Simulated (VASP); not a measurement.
# HfB (Fm-3m) in VASP: further runs

HfB is run at these levels: PBEsol, PBE, LDA; tasks: vibrations by perturbation theory, elastic constants.

Program: VASP 6.6.1. These are calculated values, not measurements. Logs are shortened: lines on timing, memory, paths and dates and some standing lists are left out, and cuts for length are marked.

## (1) The cell of the first run

Symmetry: Fm-3m, No. 225, cubic system. Conventional cell: a = 4.620 Å, b = 4.620 Å, c = 4.620 Å, α = 90.00°, β = 90.00°, γ = 90.00°. Within 3.1 Å of Hf (site symmetry m-3m) lie 6 B at 2.31 Å. B (site symmetry m-3m) has 6 Hf at 2.31 Å within 3.1 Å.

## (2) Vibrations by perturbation theory, PBEsol

File INCAR:

```
  PREC = Accurate
  ENCUT = 520
  EDIFF = 1E-8
  ISMEAR = -1
  SIGMA = 0.05
  LREAL = F
  LASPH = T
  NELM = 60
  ALGO = Normal
  ISIF = 2
  LWAVE = F
  LCHARG = F
  GGA = PS
  IBRION = 8
  NSW = 1
```

File KPOINTS:

```
Automatic mesh
0
Gamma
  7 7 7
```

File POSCAR:

```
HfB
1.0
    0.0000000000      2.3100000000      2.3100000000
    2.3100000000      0.0000000000      2.3100000000
    2.3100000000      2.3100000000      0.0000000000
Hf B
1 1
Direct
    0.5000000000      0.5000000000      0.5000000000
    0.0000000000      0.0000000000      0.0000000000
```

Potentials or basis: VASP PAW PBE potentials, release 64 (Hf_pv, B).

Command:

```sh
> cat potpaw_PBE.64/Hf_pv/POTCAR potpaw_PBE.64/B/POTCAR > POTCAR
> mpirun -np 1 vasp_std > vasp.out
```

OUTCAR:

```text
PREC = Accurate
   ENCUT = 520
   EDIFF = 1E-8
   ISMEAR = -1
   LREAL = F
   LASPH = T
   NELM = 60
   ISIF = 2
   GGA = PS
   IBRION = 8
   NSW = 1

 ion  position               nearest neighbor table
   1  0.500  0.500  0.500-   2 2.31   2 2.31   2 2.31   2 2.31   2 2.31   2 2.31
   2  0.000  0.000  0.000-   1 2.31   1 2.31   1 2.31   1 2.31   1 2.31   1 2.31

  LATTYP: Found a face centered cubic cell.
 ALAT       =     4.6200000000

  Lattice vectors:

 A1 = (   0.0000000000,   2.3100000000,   2.3100000000)
 A2 = (   2.3100000000,   0.0000000000,   2.3100000000)
 A3 = (   2.3100000000,   2.3100000000,   0.0000000000)

Analysis of symmetry for initial positions (statically):
=====================================================================
 Subroutine PRICEL returns:
 Original cell was already a primitive cell.

 Routine SETGRP: Setting up the symmetry group for a
 face centered cubic supercell.

 Subroutine GETGRP returns: Found 48 space group operations
 (whereof 48 operations were pure point group operations)
 out of a pool of 48 trial point group operations.

The static configuration has the point symmetry O_h .

Analysis of symmetry for dynamics (positions and initial velocities):
=====================================================================
 Subroutine PRICEL returns:
 Original cell was already a primitive cell.

 Routine SETGRP: Setting up the symmetry group for a
 face centered cubic supercell.

 Subroutine GETGRP returns: Found 48 space group operations
 (whereof 48 operations were pure point group operations)
 out of a pool of 48 trial point group operations.

The dynamic configuration has the point symmetry O_h .

 Subroutine INISYM returns: Found 48 space group operations
 (whereof 48 operations are pure point group operations),
 and found     1 'primitive' translations

----------------------------------------------------------------------------------------

                                     Primitive cell

[... 410 lines left out ...]

 VOLUME and BASIS-vectors are now :
 -----------------------------------------------------------------------------
  energy-cutoff  :      520.00
  volume of cell :       24.65
      direct lattice vectors                 reciprocal lattice vectors
     0.000000000  2.310000000  2.310000000    -0.216450216  0.216450216  0.216450216
     2.310000000  0.000000000  2.310000000     0.216450216 -0.216450216  0.216450216
     2.310000000  2.310000000  0.000000000     0.216450216  0.216450216 -0.216450216

 POSITION                                       TOTAL-FORCE (eV/Angst)
 -----------------------------------------------------------------------------------
      2.31000      2.31000      2.31000         0.000000      0.000000      0.000000
      0.00000      0.00000      0.00000         0.000000     -0.000000     -0.000000
 -----------------------------------------------------------------------------------
    total drift:                                0.000000     -0.000000      0.000000

  FREE ENERGIE OF THE ION-ELECTRON SYSTEM (eV)
  ---------------------------------------------------
  free  energy   TOTEN  =       -18.1934651887 eV

  energy  without entropy=      -18.1796089036  energy(sigma->0) =      -18.18653705

[... ionic steps 2 to 3 ...]

--------------------------------------- Ionic step        4  -------------------------------------------

------------------------ aborting loop because EDIFF is reached ----------------------------------------

[... ionic steps 5 to 6 ...]

--------------------------------------- Ionic step        7  -------------------------------------------

 Free energy of the ion-electron system (eV)
  ---------------------------------------------------
  ---------------------------------------------------
  free energy    TOTEN  =        -0.04289104 eV

  energy without entropy =       -0.04289104

------------------------ aborting loop because EDIFF is reached ----------------------------------------

 INTERNAL STRAIN TENSOR  FOR ION    2  DIRECTION 1   (eV/Angst):
 -----------------------------------------------------------------------------
    -0.00526 -0.00000 -0.00000
     0.00000 -0.00175  0.00000
     0.00000  0.00000 -0.00175

 INTERNAL STRAIN TENSOR FOR ION    2 for displacements in x,y,z  (eV/Angst):
          X           Y           Z          XY          YZ          ZX
  --------------------------------------------------------------------------------
  x     0.00000     0.00000     0.00000     0.00000     0.00000     0.00000
  y     0.00000     0.00000     0.00000     0.00000     0.00000     0.00000
  z     0.00000     0.00000     0.00000     0.00000     0.00000     0.00000

 SECOND DERIVATIVES (NOT SYMMETRIZED)
 ------------------------------------
               1X          1Y          1Z          2X          2Y          2Z
  1X   -10.633033    0.000000    0.000000   10.633033    0.000000    0.000000
  1Y     0.000000  -10.633033    0.000000    0.000000   10.633033    0.000000
  1Z     0.000000    0.000000  -10.633033    0.000000    0.000000   10.633033
  2X    10.625999    0.000000    0.000000  -10.625999    0.000000    0.000000
  2Y     0.000000   10.625999    0.000000    0.000000  -10.625999    0.000000
  2Z     0.000000    0.000000   10.625999    0.000000    0.000000  -10.625999

 Eigenvectors and eigenvalues of the dynamical matrix
 ----------------------------------------------------

   1 f  =   15.961746 THz   100.290607 2PiTHz  532.426531 cm-1    66.012447 meV
             X         Y         Z           dx          dy          dz
      2.310000  2.310000  2.310000    -0.169035   -0.169035    0.000000
      0.000000  0.000000  0.000000     0.686606    0.686606    0.000000
[... 21 lines left out ...]
   6 f/i=    0.001226 THz     0.007703 2PiTHz    0.040896 cm-1     0.005070 meV
             X         Y         Z           dx          dy          dz
      2.310000  2.310000  2.310000     0.043980    0.969556   -0.029697
      0.000000  0.000000  0.000000     0.010827    0.238695   -0.007311

--------------------------------------------------------------------------------------------------------

 ELASTIC MODULI CONTR FROM IONIC RELAXATION (kBar)
 Direction    XX          YY          ZZ          XY          YZ          ZX
 --------------------------------------------------------------------------------
 XX           0.0000      0.0000      0.0000      0.0000      0.0000      0.0000
 YY           0.0000      0.0000      0.0000      0.0000      0.0000      0.0000
 ZZ           0.0000      0.0000      0.0000      0.0000      0.0000      0.0000
 XY           0.0000      0.0000      0.0000      0.0000      0.0000      0.0000
 YZ           0.0000      0.0000      0.0000      0.0000      0.0000      0.0000
 ZX           0.0000      0.0000      0.0000      0.0000      0.0000      0.0000
 --------------------------------------------------------------------------------
```

It took 37 s on 1 thread of AMD EPYC 9R45 (Zen 5), shared host; peak memory 0.14 GiB.

Results:

- Highest phonon frequency at Γ, LO-TO splitting left out: 532 cm⁻¹

Phonon frequencies in cm⁻¹ (negative: imaginary):
| q point | frequencies |
| --- | --- |
| (0.000, 0.000, 0.000) | 0 0 0 532 532 532 |

Caveat: the cell wasn't relaxed at this level first, which shifts response properties; the PAW data sets were made with another functional, which shifts forces and pressure a little; spin-orbit coupling is left out, which moves the levels of the heavy elements.

## (3) Elastic constants, PBEsol

File INCAR:

```
SYSTEM = HfB
PREC = Accurate ; ENCUT = 600
EDIFF = 1E-8 ; ISMEAR = -1
SIGMA = 0.05 ; LREAL = .FALSE.
LASPH = .TRUE. ; NELM = 100
ALGO = Normal ; ISIF = 3
LWAVE = .FALSE. ; LCHARG = .FALSE.
GGA = PS ; IBRION = 6
NFREE = 2 ; POTIM = 0.015
NSW = 1
```

File KPOINTS:

```
Automatic mesh
0
G
  7 7 7
  0 0 0
```

POSCAR is that of step 2.

Potentials or basis: VASP PAW PBE potentials, release 64 (Hf_pv, B).

Command:

```sh
> cat potpaw_PBE.64/Hf_pv/POTCAR potpaw_PBE.64/B/POTCAR > POTCAR
> mpirun -np 1 vasp_std > vasp.out
```

Wall time 3.2 min (1 thread of AMD EPYC 9R45 (Zen 5), shared host); peak memory 0.19 GiB.

It converged, with:

```yaml
Elastic_constants_C11_C12_C44: 606, 103, 26 GPa
Voigt_bulk_modulus: 270 GPa
Highest_phonon_frequency_at_Γ_LO-TO_splitting_left_out: 532 cm⁻¹
```

Phonon frequencies in cm⁻¹ (negative: imaginary):
| q point | frequencies |
| --- | --- |
| (0.000, 0.000, 0.000) | 0 0 0 532 532 532 |

Elastic tensor in Voigt notation (GPa, in the Cartesian axes of the cell as first typed):
```
606 103 103   0   0   0
103 606 103   0   0   0
103 103 606   0   0   0
  0   0   0  26   0   0
  0   0   0   0  26   0
  0   0   0   0   0  26
```

Clamped-ion elastic tensor (GPa):
```
606 103 103   0   0   0
103 606 103   0   0   0
103 103 606   0   0   0
  0   0   0  26   0   0
  0   0   0   0  26   0
  0   0   0   0   0  26
```

Pressure term: the cell is under a pressure of 24.3 GPa, the mean of the first three numbers on the first "in kB" line of OUTCAR. VASP's IBRION = 6 tables leave the pressure out of the nine constants of the upper-left block (C11, C12, …, C33). This is a convention, and it matters only for a stressed cell: the moduli and the test of stability need the slopes of stress against strain, which include it. So 24.3 GPa was added to those nine, and the others, such as C44, are unchanged. That makes C11 606 GPa in place of 582, and the Voigt bulk modulus 270 GPa in place of 246.

Caveat: the cell is under stress, which shifts elastic constants; the PAW data sets were made with another functional, which shifts forces and pressure a little; spin-orbit coupling is left out, which moves the levels of the heavy elements.

## (4) Vibrations by perturbation theory, PBE

File INCAR:

```
ALGO     = Normal         # electronic algorithm
EDIFF    = 1E-8           # SCF threshold, eV
ENCUT    = 520            # plane-wave cutoff, eV
GGA      = PE             # functional
IBRION   = 8              # ionic algorithm
ISIF     = 2              # what is computed and relaxed
ISMEAR   = -1             # smearing method
LASPH    = True           # aspherical terms in the spheres
LCHARG   = False          # write CHGCAR
LREAL    = False          # projectors in reciprocal space
LWAVE    = False          # write WAVECAR
NBANDS   = 14             # bands
NELM     = 80             # most SCF steps
NSW      = 1              # ionic steps
PREC     = Accurate       # precision mode
SIGMA    = 0.05           # smearing width, eV
```

File KPOINTS:

```
k-points
0
Gamma
  7 7 7
```

POSCAR is that of step 3.

Potentials or basis: VASP PAW PBE potentials, release 64 (Hf_pv, B).

Command:

```sh
> cat potpaw_PBE.64/Hf_pv/POTCAR potpaw_PBE.64/B/POTCAR > POTCAR
> mpirun -np 1 vasp_std > vasp.out
```

OUTCAR:

```text
EDIFF = 1E-8
   ENCUT = 520
   GGA = PE
   IBRION = 8
   ISIF = 2
   ISMEAR = -1
   LASPH = True
   LREAL = False
   NELM = 80
   NSW = 1
   PREC = Accurate

 ion  position               nearest neighbor table
   1  0.500  0.500  0.500-   2 2.31   2 2.31   2 2.31   2 2.31   2 2.31   2 2.31
   2  0.000  0.000  0.000-   1 2.31   1 2.31   1 2.31   1 2.31   1 2.31   1 2.31

  LATTYP: Found a face centered cubic cell.
 ALAT       =     4.6200000000

  Lattice vectors:

[... 587 lines left out ...]
               1X          1Y          1Z          2X          2Y          2Z
  1X   -10.670550    0.000000    0.000000   10.670550    0.000000    0.000000
  1Y     0.000000  -10.670550    0.000000    0.000000   10.670550    0.000000
  1Z     0.000000    0.000000  -10.670550    0.000000    0.000000   10.670550
  2X    10.663787    0.000000    0.000000  -10.663787    0.000000    0.000000
  2Y     0.000000   10.663787    0.000000    0.000000  -10.663787    0.000000
  2Z     0.000000    0.000000   10.663787    0.000000    0.000000  -10.663787

 Eigenvectors and eigenvalues of the dynamical matrix
 ----------------------------------------------------

   1 f  =   15.990090 THz   100.468697 2PiTHz  533.371984 cm-1    66.129668 meV
             X         Y         Z           dx          dy          dz
      2.310000  2.310000  2.310000     0.000000    0.239049    0.000000
      0.000000  0.000000  0.000000     0.000000   -0.971008    0.000000
[... 21 lines left out ...]
   6 f/i=    0.001176 THz     0.007392 2PiTHz    0.039243 cm-1     0.004865 meV
             X         Y         Z           dx          dy          dz
      2.310000  2.310000  2.310000     0.000000   -0.971008    0.000000
      0.000000  0.000000  0.000000     0.000000   -0.239049    0.000000

--------------------------------------------------------------------------------------------------------

 ELASTIC MODULI CONTR FROM IONIC RELAXATION (kBar)
 Direction    XX          YY          ZZ          XY          YZ          ZX
 --------------------------------------------------------------------------------
 XX           0.0000      0.0000      0.0000      0.0000      0.0000      0.0000
 YY           0.0000      0.0000      0.0000      0.0000      0.0000      0.0000
 ZZ           0.0000      0.0000      0.0000      0.0000      0.0000      0.0000
 XY           0.0000      0.0000      0.0000      0.0000      0.0000      0.0000
 YZ           0.0000      0.0000      0.0000      0.0000      0.0000      0.0000
 ZX           0.0000      0.0000      0.0000      0.0000      0.0000      0.0000
 --------------------------------------------------------------------------------
```

It took 31 s on 1 thread of Intel Xeon 6975P-C (Granite Rapids), shared host; peak memory 0.17 GiB.

Results:

| Property | Result |
| --- | --- |
| Highest phonon frequency at Γ, LO-TO splitting left out | 533 cm⁻¹ |

Phonon frequencies in cm⁻¹ (negative: imaginary):
| q point | frequencies |
| --- | --- |
| (0.000, 0.000, 0.000) | 0 0 0 533 533 533 |

Caveat: the cell wasn't relaxed at this level first, which shifts response properties; spin-orbit coupling is left out, which moves the levels of the heavy elements.

## (5) Vibrations by perturbation theory, LDA

File INCAR:

```
SYSTEM = HfB
PREC = Accurate ; ENCUT = 520
EDIFF = 1E-8 ; ISMEAR = -1
SIGMA = 0.05 ; LREAL = .FALSE.
LASPH = .TRUE. ; NELM = 60
ALGO = Normal ; ISIF = 2
LWAVE = .FALSE. ; LCHARG = .FALSE.
IBRION = 8 ; NSW = 1
```

File KPOINTS:

```
regular mesh
0
G
  7 7 7
  0 0 0
```

POSCAR is that of step 4.

Potentials or basis: VASP PAW LDA potentials, release 64 (Hf_pv, B).

Command:

```sh
> cat potpaw_LDA.64/Hf_pv/POTCAR potpaw_LDA.64/B/POTCAR > POTCAR
> mpirun -np 1 vasp_std > vasp.out
```

OUTCAR:

```text
SYSTEM = HfB
   PREC = Accurate
   ENCUT = 520
   EDIFF = 1E-8
   ISMEAR = -1
   LREAL = .FALSE.
   LASPH = .TRUE.
   NELM = 60
   ISIF = 2
   IBRION = 8
   NSW = 1

 ion  position               nearest neighbor table
   1  0.500  0.500  0.500-   2 2.31   2 2.31   2 2.31   2 2.31   2 2.31   2 2.31
   2  0.000  0.000  0.000-   1 2.31   1 2.31   1 2.31   1 2.31   1 2.31   1 2.31

  LATTYP: Found a face centered cubic cell.
 ALAT       =     4.6200000000

  Lattice vectors:

 A1 = (   0.0000000000,   2.3100000000,   2.3100000000)
 A2 = (   2.3100000000,   0.0000000000,   2.3100000000)
 A3 = (   2.3100000000,   2.3100000000,   0.0000000000)

Analysis of symmetry for initial positions (statically):
=====================================================================
 Subroutine PRICEL returns:
 Original cell was already a primitive cell.

[... 481 lines left out ...]
------------------------ aborting loop because EDIFF is reached ----------------------------------------

 INTERNAL STRAIN TENSOR  FOR ION    2  DIRECTION 1   (eV/Angst):
 -----------------------------------------------------------------------------
    -0.00381  0.00000  0.00000
     0.00000 -0.00243 -0.00000
     0.00000 -0.00000 -0.00243

 INTERNAL STRAIN TENSOR FOR ION    2 for displacements in x,y,z  (eV/Angst):
          X           Y           Z          XY          YZ          ZX
  --------------------------------------------------------------------------------
  x     0.00000     0.00000     0.00000     0.00000     0.00000     0.00000
  y     0.00000     0.00000     0.00000     0.00000     0.00000     0.00000
  z     0.00000     0.00000     0.00000     0.00000     0.00000     0.00000

 SECOND DERIVATIVES (NOT SYMMETRIZED)
 ------------------------------------
               1X          1Y          1Z          2X          2Y          2Z
  1X   -10.078765    0.000000    0.000000   10.078765    0.000000    0.000000
  1Y     0.000000  -10.078765    0.000000    0.000000   10.078765    0.000000
  1Z     0.000000    0.000000  -10.078765    0.000000    0.000000   10.078765
  2X    10.072195    0.000000    0.000000  -10.072195    0.000000    0.000000
  2Y     0.000000   10.072195    0.000000    0.000000  -10.072195    0.000000
  2Z     0.000000    0.000000   10.072195    0.000000    0.000000  -10.072195

 Eigenvectors and eigenvalues of the dynamical matrix
 ----------------------------------------------------

   1 f  =   15.540231 THz    97.642149 2PiTHz  518.366301 cm-1    64.269201 meV
             X         Y         Z           dx          dy          dz
      2.310000  2.310000  2.310000     0.000000    0.239051    0.000000
      0.000000  0.000000  0.000000     0.000000   -0.971007    0.000000
[... 21 lines left out ...]
   6 f/i=    0.001176 THz     0.007389 2PiTHz    0.039228 cm-1     0.004864 meV
             X         Y         Z           dx          dy          dz
      2.310000  2.310000  2.310000     0.000000   -0.971007    0.000000
      0.000000  0.000000  0.000000     0.000000   -0.239051    0.000000

--------------------------------------------------------------------------------------------------------

 ELASTIC MODULI CONTR FROM IONIC RELAXATION (kBar)
 Direction    XX          YY          ZZ          XY          YZ          ZX
 --------------------------------------------------------------------------------
 XX           0.0000      0.0000      0.0000      0.0000      0.0000      0.0000
 YY           0.0000      0.0000      0.0000      0.0000      0.0000      0.0000
 ZZ           0.0000      0.0000      0.0000      0.0000      0.0000      0.0000
 XY           0.0000      0.0000      0.0000      0.0000      0.0000      0.0000
 YZ           0.0000      0.0000      0.0000      0.0000      0.0000      0.0000
 ZX           0.0000      0.0000      0.0000      0.0000      0.0000      0.0000
 --------------------------------------------------------------------------------
```

OSZICAR:

```text
N       E                     dE             d eps       ncg     rms          rms(c)
DAV:   1     0.176428519485E+02    0.17643E+02   -0.73988E+03   400   0.121E+03
DAV:   2    -0.194448900148E+02   -0.37088E+02   -0.35628E+02   488   0.206E+02
DAV:   3    -0.205511422877E+02   -0.11063E+01   -0.10552E+01   530   0.266E+01
DAV:   4    -0.205591594387E+02   -0.80172E-02   -0.78606E-02   490   0.201E+00
[... 46 lines left out ...]
RMM:   8    -0.433652385227E-01   -0.26785E-05   -0.23620E-08  1351   0.775E-04    0.456E-04
RMM:   9    -0.433641046311E-01    0.11339E-05   -0.47795E-09  1257   0.286E-04    0.512E-05
RMM:  10    -0.433641513148E-01   -0.46684E-07   -0.24277E-09  1447   0.995E-05    0.708E-05
RMM:  11    -0.433642042849E-01   -0.52970E-07   -0.49108E-10  1371   0.592E-05    0.111E-05
RMM:  12    -0.433641994251E-01    0.48597E-08   -0.22322E-09  1363   0.328E-05    0.572E-06
 Linear response finished
```

stdout:

```text
POSCAR found type information on POSCAR HfB
 POSCAR found :  2 types and       2 ions
 scaLAPACK will be used
 LDA part: xc-table for (Slater(with rela. corr.)+CA(PZ))
 , standard interpolation
 POSCAR, INCAR and KPOINTS ok, starting setup
 FFT: planning ... GRIDC
 FFT: planning ... GRID_SOFT
 FFT: planning ... GRID
 WAVECAR not read
 entering main loop
 Linear response reoptimize wavefunctions to high precision
 Linear response DOF=           2
 Linear response progress:
 first order change of Fermi-energy   0.49304E-03
 force on displaced ion       1 direction 1 : -10.079   0.000   0.000
 Linear response progress:
 first order change of Fermi-energy  -0.11595E-03
 force on displaced ion       2 direction 1 : -10.072   0.000   0.000
 Linear response finished
```

Run time: 20 s. Hardware: 1 thread of Intel Xeon 6975P-C (Granite Rapids), shared host; peak memory 0.16 GiB.

What came out:

* Highest phonon frequency at Γ, LO-TO splitting left out: 518 cm⁻¹

Phonon frequencies in cm⁻¹ (negative: imaginary):
```csv
q point,frequencies
"(0.000, 0.000, 0.000)",0 0 0 518 518 518
```

Caveat: the cell wasn't relaxed at this level first, which shifts response properties; spin-orbit coupling is left out, which moves the levels of the heavy elements.

(Part 1 of 2 ends here.)
